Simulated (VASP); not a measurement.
The system is MgS.

```
CELL_PARAMETERS angstrom
0.00000 2.59500 2.59500
2.59500 0.00000 2.59500
2.59500 2.59500 0.00000
ATOMIC_POSITIONS crystal
Mg 0.00000 0.00000 0.00000
S 0.50000 0.50000 0.50000
```

```yaml
Program: VASP 6.6.1
Task: relaxation of cell and atoms
Functional: LDA
Potentials_or_basis: VASP PAW LDA potentials, release 64 (Mg, S)
Cutoff: 600 eV
k_mesh: 8 × 8 × 8
Occupations: gaussian, width 0.02 eV
Spin: no spin polarisation
```

At the start: pressure -3.3 GPa; volume 17.47 Å³/atom.

Problem. Where does the relaxation end?

Solution. Over 3 steps the energy falls by 7.6 meV/atom and the volume is 16.76 Å³/atom (-4.1 %); space group Fm-3m (No. 225, to 0.1 Å) before and after.

Step by step:
```csv
step,energy change (eV),largest force (eV/Å),pressure (GPa),volume (Å³)
1,0.0000,0.0000,-3.28,34.95
2,-0.0143,0.0000,0.89,33.17
3,-0.0152,0.0000,0.00,33.51
```

Final structure:
```
CELL_PARAMETERS angstrom
0.00000 2.55889 2.55889
2.55889 0.00000 2.55889
2.55889 2.55889 0.00000
ATOMIC_POSITIONS crystal
Mg 0.00000 0.00000 0.00000
S 0.50000 0.50000 0.50000
```

Time and hardware: the LDA cell relaxation behind this (2 atoms in its input) took 17 s on one MPI rank of Intel Xeon 8481C. Command: `mpirun -np 1 vasp_std > vasp.out`. The host was shared, so the time is rough.
